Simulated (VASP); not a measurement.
PtSe2, a slab with vacuum:

```
Pt Se
1.0
     3.70279    0.00000    0.00000
    -1.85139    3.20671    0.00000
     0.00000    0.00000   30.06206
Pt Se
1 2
Direct
  0.00000 0.00000 0.29938
  0.33333 0.66667 0.34324
  0.66667 0.33333 0.25553
```

Base run:

- Program: VASP 6.6.1
- Functional: HSE06
- Potentials or basis: VASP PAW PBE potentials, release 64 (Pt, Se)
- Cutoff: 520 eV
- k mesh: 6 × 6 × 1
- Occupations: gaussian, width 0.01 eV
- Spin: no spin polarisation

Its results: band gap on the k mesh 2.20 eV (least direct gap 2.37 eV); largest force 0.289 eV/Å.

Q: The run is repeated on the same cell with these changes: functional from HSE06 to r2SCAN; k mesh from 6 × 6 × 1 to 12 × 12 × 1. What comes out?

A: Band gap on the k mesh 1.60 eV (least direct gap 1.88 eV); largest force 0.009 eV/Å.

Several settings changed at once.

Caveats: the PAW data sets were made with another functional, which shifts forces and pressure a little; spin-orbit coupling is left out, which moves the levels of the heavy elements.

A k mesh can miss the band edges.

Wall time of the runs with 3 atoms in the input: r2SCAN single point, 7.7 min on one MPI rank of AMD EPYC 9R45 (Zen 5); HSE06 single point, 59 min on one MPI rank of AMD EPYC 7R43 (Zen 3). Launch command: `mpirun -np 1 vasp_std > vasp.out`. Each time covers all that its run computed. The hosts were shared with other jobs, which can slow a run.
